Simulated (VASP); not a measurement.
Pd: single point with PBE

The system is Pd.

```xyz
1
Lattice="0.0000 1.9700 1.9700 1.9700 0.0000 1.9700 1.9700 1.9700 0.0000" Properties=species:S:1:pos:R:3 pbc="T T T"
Pd    0.0000    0.0000    0.0000
```

```
Program                : VASP 6.6.1
Task                   : single point
Functional             : PBE
Potentials or basis    : VASP PAW PBE potentials, release 64 (Pd)
Cutoff                 : 500 eV
k mesh                 : 12 × 12 × 12
Occupations            : fermi-dirac, width 0.05 eV
Spin                   : collinear spin
Starting moments       : [0.05] μB
Dipole correction      : no
Further INCAR settings : ALGO = Normal; EDIFF = 1e-06; NBANDS = 15
```

```yaml
Pressure: 0.0 GPa
Band_gap_on_the_k_mesh: zero (filled and empty bands overlap)
Net_moment: 0.00 μB per cell
Valence_electrons_inside_the_program's_atomic_spheres: Pd 9.37
```

Levels at points of the mesh, in eV from the Fermi level:
Spin up:
```csv
k point,band 2,band 3,band 4,band 5,band 6,band 7,band 8,band 9
"(0.00, 0.00, 0.00)",-2.66,-2.66,-2.66,-1.14,-1.14,17.20,21.77,21.77
"(0.50, 0.00, 0.00)",-2.70,-2.70,-0.01,-0.01,1.13,7.06,16.55,20.78
"(0.50, 0.50, 0.00)",-4.80,-0.04,0.29,0.29,3.38,10.43,13.04,13.04
```
Spin down:
```
           k point  band 3  band 4  band 5  band 6  band 7  band 8
(0.00, 0.00, 0.00)   -2.66   -2.66   -1.14   -1.14   17.20   21.77
(0.50, 0.00, 0.00)   -2.70   -0.01   -0.01    1.13    7.06   16.55
(0.50, 0.50, 0.00)   -0.04    0.29    0.29    3.38   10.43   13.04
```

It took 38 s on 1 thread of Intel(R) Xeon(R) Processor (Emerald Rapids), on a shared host, peak memory 0.15 GiB.
